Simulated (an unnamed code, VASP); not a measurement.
# Two plane-wave programs on Te

```
Te
1.0
     2.27043    1.31083    1.79247
    -2.27043    1.31083    1.79247
     0.00000   -2.62167    1.79247
Te
1
Direct
  0.50000 0.50000 0.50000
```

Alike in both runs: task single point; functional PBEsol; k mesh 15 × 15 × 15; occupations gaussian, width 0.15 eV; no spin polarisation.

|  | VASP | unnamed code |
| --- | --- | --- |
| version | VASP 6.6.1 | unnamed code |
| potentials or method | VASP PAW PBE potentials, release 64 (Te) | scalar-relativistic, plane waves, PAW |
| plane-wave cutoff (eV) | 520 | 420 |
| valence electrons in the cell | 6 | 16 |

VASP gave:

* gap on the k mesh at the Fermi level (eV): none
* pressure (GPa): -1.4
* traceless stress, the component that is largest in VASP (GPa): 0.09

Task: What did the unnamed code give for the same quantities?

Result: gap on the k mesh at the Fermi level (eV): none; pressure (GPa): -1.4; traceless stress, the component that is largest in VASP (GPa): 0.10.

VASP's potentials were made for PBE, not for PBEsol. A gap of «none» marks a metal or a gap that the smearing closes. VASP's potentials hold 6 valence electrons a cell and the unnamed code's 16, so a difference there can come from the potentials and not from the codes.

Spin-orbit coupling is off throughout.

Run times:

- unnamed code: 12 s of wall time on 1 thread of an Arm Neoverse N1, started by `dft run input.yaml --threads 1 --pin off --max-ram 2048MiB --backend cpu --events-out ev --progress --plain --runs-dir out`.

Each run was timed once on a shared host, so it is rough. A time includes anything else that the run computed. The unnamed code was a development build. These times show the scale of the cost.
